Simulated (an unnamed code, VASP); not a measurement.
One calculation of Rb3Zn, two programs

File INCAR:

```
PREC = Accurate ; ENCUT = 520
EDIFF = 1E-6 ; ISMEAR = -1
SIGMA = 0.05 ; LREAL = False
LASPH = True ; NELM = 80
ALGO = Fast ; ISIF = 2
LWAVE = False ; LCHARG = True
GGA = PE ; LELF = True
LVHAR = True ; NBANDS = 28
```

KPOINTS

```
Automatic mesh
0
Gamma
  6 6 6
```

Contents of POSCAR:

```
Rb3Zn
1.0
   -3.1810044223      3.1810044223      6.4006699942
    3.1810044223     -3.1810044223      6.4006699942
    3.1810044223      3.1810044223     -6.4006699942
Rb Zn
3 1
Direct
    0.5000000000      0.5000000000      0.0000000000
    0.2500000000      0.7500000000      0.5000000000
    0.7500000000      0.2500000000      0.5000000000
    0.0000000000      0.0000000000      0.0000000000
```

The input input.yaml:

```yaml
crystal:
  lattice:
    - [-3.1810044223, 3.1810044223, 6.4006699942]
    - [3.1810044223, -3.1810044223, 6.4006699942]
    - [3.1810044223, 3.1810044223, -6.4006699942]
  atoms:
    - { symbol: Rb, position: [0.5, 0.5, 0.0] }
    - { symbol: Rb, position: [0.25, 0.75, 0.5] }
    - { symbol: Rb, position: [0.75, 0.25, 0.5] }
    - { symbol: Zn, position: [0.0, 0.0, 0.0] }
hamiltonian:
  xc: pbe
  pseudopotentials: { kind: paw }
kpoints:
  mp_grid: { grid: [6, 6, 6] }
scf:
  occupations: { method: fermi_dirac, width: 0.05 }
output:
  forces: true
  stress: true
  eigenvalues: true
```

Alike in both runs: task single point; functional PBE; k mesh 6 × 6 × 6; occupations fermi-dirac, width 0.05 eV; no spin polarisation.

```csv
,VASP,unnamed code
version,VASP 6.6.1,unnamed code
potentials or method,"VASP PAW PBE potentials, release 64 (Rb_sv, Zn)",unnamed-code PAW
plane-wave cutoff (eV),520,420
valence electrons in the cell,39,39
```

|  | VASP | unnamed code | unnamed code less VASP |
| --- | --- | --- | --- |
| gap on the k mesh at the Fermi level (eV) | none | none | - |
| pressure (GPa) | -0.1 | -0.1 | 0.00 |
| traceless stress, the component that is largest in VASP (GPa) | -0.06 | -0.06 | 0.000 |

A gap of «none» marks a metal or a gap that the smearing closes.

Time and hardware:

- unnamed code: 13 s of wall time on 2 threads of an Intel Xeon at 2.5 GHz (Skylake/Cascade Lake), started by `dft run input.yaml --threads 2 --pin off --max-ram 5120MiB --backend cpu --events-out ev --progress --plain --runs-dir out`.

Each run was timed once on a shared host, so it is rough. A time includes anything else that the run computed. The unnamed code was a development build.
